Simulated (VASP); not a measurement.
Input of a VASP 6.6.1 run:

INCAR

```
PREC = Accurate ; ENCUT = 600
EDIFF = 1E-7 ; ISMEAR = -1
SIGMA = 0.05 ; LREAL = False
LASPH = True ; NELM = 100
ALGO = Normal ; ISIF = 3
LWAVE = False ; LCHARG = False
GGA = PE ; IBRION = 2
NSW = 60 ; EDIFFG = -0.005
```

The input KPOINTS:

```
Automatic mesh
0
Gamma
  17 17 10
```

File POSCAR:

```
Ni
1.0
    2.4952288570      0.0000000000      0.0000000000
   -1.2476144285      2.1609315784      0.0000000000
    0.0000000000      0.0000000000      4.0422707483
Ni
2
Direct
    0.3333333333      0.6666666667      0.2500000000
    0.6666666667      0.3333333333      0.7500000000
```

Potentials or basis: VASP PAW PBE potentials, release 64 (Ni).

Launch:

```sh
$ cat potpaw_PBE.64/Ni/POTCAR > POTCAR
$ mpirun -np 1 vasp_std > vasp.out
```

**Question.** What does it give for the relaxed volume?

**Answer.** 10.86 Å³/atom.

**Question.** Estimate the relaxed cell.

**Answer.** a = 2.477 Å, b = 2.477 Å, c = 4.088 Å, α = 90.00°, β = 90.00°, γ = 120.00°.

**Question.** Estimate the band gap on the k mesh.

**Answer.** Zero (bands 10 and 11 overlap by 0.54 eV).

Step by step:
```tsv
step	energy change (eV)	largest force (eV/Å)	pressure (GPa)	volume (Å³)
1	0.0000	0.0000	-0.55	21.80
2	-0.0028	0.0000	0.47	21.68
3	-0.0030	0.0000	0.81	21.64
4	-0.0031	0.0000	-0.61	21.80
5	-0.0032	0.0000	-0.01	21.73
```

Caveat: the run has no spin polarisation. Spin polarisation is off, so any magnetic state and its effect on volume and gap are missing.

The PBE cell relaxation behind this (2 atoms in its input) took 4.2 min (wall time) on one MPI rank of Intel Xeon 8259CL. The host was shared with other jobs.
